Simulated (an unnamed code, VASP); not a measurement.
## Two plane-wave programs on InP3

```
CELL_PARAMETERS angstrom
3.72450 2.15034 3.29500
-3.72450 2.15034 3.29500
0.00000 -4.30068 3.29500
ATOMIC_POSITIONS crystal
In 0.72450 0.72450 0.72450
In 0.27550 0.27550 0.27550
P 0.20370 0.20370 0.75860
P 0.75860 0.20370 0.20370
P 0.20370 0.75860 0.20370
P 0.24140 0.79630 0.79630
P 0.79731 0.79731 0.24241
P 0.79630 0.24140 0.79630
```

Alike in both runs: task single point; functional r2SCAN; k mesh 5 × 5 × 5; occupations fermi-dirac, width 0.05 eV; no spin polarisation.

|  | VASP | unnamed code |
| --- | --- | --- |
| version | VASP 6.6.1 | unnamed code |
| potentials or method | VASP PAW PBE potentials, release 64 (In_d, P) | scalar-relativistic, plane waves, PAW |
| plane-wave cutoff (eV) | 550 | 600 |
| valence electrons in the cell | 56 | 56 |

|  | VASP | unnamed code | unnamed code less VASP |
| --- | --- | --- | --- |
| rms of the force components (eV/Å) | 0.077 | 0.041 | -0.0359 |

VASP's potentials were made for PBE, not for r2SCAN. Atom by atom the forces differ by 0.052 eV/Å (rms over components).

How long it took:

- unnamed code: 19 s of wall time on 4 threads of an Arm Neoverse V2, started by `dft run input.yaml --threads 4 --pin off --max-ram 14336MiB --backend cpu --events-out ev --progress --plain --runs-dir out`.

Each run was timed once on a shared host, so it is rough. A run may also have computed things that aren't shown. The unnamed code was a development build.
